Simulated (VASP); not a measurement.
Input of a VASP 6.6.1 run:

File INCAR:

```
ALGO = Normal
EDIFF = 1E-6
ENCUT = 500
GGA = PS
GGA_COMPAT = F
ISIF = 2
ISMEAR = -4
LASPH = T
LCHARG = F
LMAXMIX = 6
LREAL = F
LWAVE = F
NBANDS = 21
NELM = 200
PREC = Accurate
SIGMA = 0.1
```

The input KPOINTS:

```
k-points
0
Gamma
  6 6 6
```

File POSCAR:

```
AcSb3
1.0
    4.8495607925      0.0000000000      0.0000000000
    0.0000000000      4.8495607925      0.0000000000
    0.0000000000      0.0000000000      4.8495607925
Ac Sb
1 3
Direct
    0.0000000000      0.0000000000      0.0000000000
    0.0000000000      0.5000000000      0.5000000000
    0.5000000000      0.5000000000      0.0000000000
    0.5000000000      0.0000000000      0.5000000000
```

Potentials or basis: VASP PAW PBE potentials, release 64 (Ac, Sb).

The run is started by

```console
$ cat potpaw_PBE.64/Ac/POTCAR potpaw_PBE.64/Sb/POTCAR > POTCAR
$ mpirun -np 1 vasp_std > vasp.out
```

(1) Estimate the band gap on the k mesh.

(2) What does it give for the pressure?

Answers

(1) zero (bands 13 and 14 overlap by 3.19 eV).

(2) 0.6 GPa.

Caveat: the PAW data sets were made with another functional, which shifts forces and pressure a little; spin-orbit coupling is left out, which moves the levels of the heavy elements; tetrahedron occupations give inexact forces and stress in metals.

Cost: the PBEsol single point behind this (4 atoms in its input) took 69 s of wall time on one MPI rank of Intel Xeon 8259CL. The host was shared with other jobs.
